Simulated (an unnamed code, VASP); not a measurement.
## WS2 in VASP and in the unnamed code

Contents of INCAR:

```
SYSTEM = WS2
PREC = Accurate ; ENCUT = 400
EDIFF = 1E-6 ; ISMEAR = 0
SIGMA = 0.05 ; LREAL = .FALSE.
LASPH = .TRUE. ; NELM = 120
ALGO = Normal ; ISIF = 2
LWAVE = .FALSE. ; LCHARG = .FALSE.
LDIPOL = .TRUE. ; IDIPOL = 3
DIPOL = 0.5 0.5 0.399 ; GGA = PE
IVDW = 12 ; NBANDS = 35
GGA_COMPAT = .FALSE. ; NELMDL = -8
```

Contents of KPOINTS:

```
Automatic mesh
0
G
  9 9 1
  0 0 0
```

Contents of POSCAR:

```
WS2
1.0
    3.1595943651      0.0000000000      0.0000000000
   -1.5797971825      2.7362889858      0.0000000000
    0.0000000000      0.0000000000     23.8037626951
W S
2 4
Direct
    0.0000000000      0.0000000000      0.2552512706
    1.0000000000      1.5000000000      0.5426798354
    0.3333333333      0.6666666667      0.3214567985
    0.3333333333      0.6666666667      0.1890457428
    0.6666666667      0.8333333333      0.6088853632
    0.6666666667      0.8333333333      0.4764743076
```

Input for the unnamed code:

```yaml
crystal:
  lattice:
    - [3.1595943651, 0.0, 0.0]
    - [-1.5797971825, 2.7362889858, 0.0]
    - [0.0, 0.0, 23.8037626951]
  atoms:
    - { symbol: W, position: [0.0, 0.0, 0.2552512706] }
    - { symbol: S, position: [0.3333333333, 0.6666666667, 0.3214567985] }
    - { symbol: S, position: [0.3333333333, 0.6666666667, 0.1890457428] }
    - { symbol: W, position: [1.0, 1.5, 0.5426798354] }
    - { symbol: S, position: [0.6666666667, 0.8333333333, 0.6088853632] }
    - { symbol: S, position: [0.6666666667, 0.8333333333, 0.4764743076] }
basis:
  ecutwfc: 420
kpoints:
  mp_grid: { grid: [9, 9, 1] }
hamiltonian:
  xc: pbe
  pseudopotentials: { kind: paw, paw: { folder: soft_1 } }
  dispersion: d3bj
scf:
  occupations: { method: gaussian, width: 0.05 }
output:
  forces: true
  eigenvalues: true
efield:
  axis: 3
  dipole_correction: true
  ramp_width: 0.04
```

Alike in both runs: task single point; functional PBE; dispersion D3(BJ); k mesh 9 × 9 × 1; occupations gaussian, width 0.05 eV; no spin polarisation.

```csv
,VASP,unnamed code
version,VASP 6.6.1,unnamed code
potentials or method,"VASP PAW PBE potentials, release 64 (W_sv, S), cutoff 400 eV","scalar-relativistic, plane waves, PAW"
valence electrons in the cell,52,52
```

```tsv
	VASP	unnamed code	unnamed code less VASP
gap on the k mesh at the Fermi level (eV)	1.82	1.81	-0.014
least direct gap on the mesh (eV)	1.91	1.91	-0.003
rms of the force components (eV/Å)	0.023	0.023	-0.0007
```

Spin-orbit coupling is off throughout.

Cost of the runs:

|  | VASP | unnamed code |
| --- | --- | --- |
| wall time | not given | 21 s |
| run on | 1 core | 1 thread |
| processor | Intel Xeon 8259CL | Arm Neoverse V2 |
| launch command | `mpirun -np 1 vasp_std > vasp.out` | `dft run input.yaml --threads 1 --pin off --max-ram 3072MiB --backend cpu --events-out ev --progress --plain --runs-dir out` |

Each time is that of a single run on a shared host, so it is rough. A time includes anything else that the run computed. The unnamed code was a development build. These times show the scale of the cost.
